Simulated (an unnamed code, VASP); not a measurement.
B2AsH2: VASP beside the unnamed code

```
B H As
1.0
     2.65788    0.00000    0.00000
    -1.32894    2.30179    0.00000
     0.00000    0.00000    9.44354
B H As
2 2 1
Direct
  0.66667 0.33333 0.44756
  0.33333 0.66667 0.55244
  0.66667 0.33333 0.32140
  0.33333 0.66667 0.67860
  0.00000 0.00000 0.00000
```

Change from the starting cell: species swapped into the CdCu2Se2 type (P-3m1, No. 164).

Alike in both runs: functional PBE; k mesh 6 × 6 × 4; occupations gaussian, width 0.1 eV; no spin polarisation.

The unnamed code relaxed the structure, and its values are those at the end. VASP's run is a single point on that final structure, the one shown.

|  | VASP | unnamed code |
| --- | --- | --- |
| version | VASP 6.6.1 | unnamed code |
| potentials or method | VASP PAW PBE potentials, release 64 (B, H, As) | scalar-relativistic, plane waves, PAW |
| plane-wave cutoff (eV) | 520 | 420 |
| valence electrons in the cell | 13 | 23 |

```csv
,VASP,unnamed code,unnamed code less VASP
gap on the k mesh at the Fermi level (eV),none,none,-
pressure (GPa),0.1,0.1,+0.02
rms of the force components (eV/Å),0.016,0.007,-0.0087
```

A gap of «none» marks a metal or a gap that the smearing closes. VASP's potentials hold 13 valence electrons a cell and the unnamed code's 23, so a difference there can come from the potentials and not from the codes.

The k mesh is coarse, so the values compare programs but aren't converged.

How long it took:

- unnamed code: 113 s of wall time on 1 thread of an Intel Xeon at 2.5 GHz (Skylake/Cascade Lake), started by `dft run input.yaml --threads 1 --pin off --max-ram 2560MiB --backend cpu --events-out ev --progress --plain --runs-dir out`.

Each run was timed once on a host shared with other jobs, which can slow it. The unnamed code's time covers its whole relaxation, of 33 steps. The unnamed code was a development build. These times show the scale of the cost.
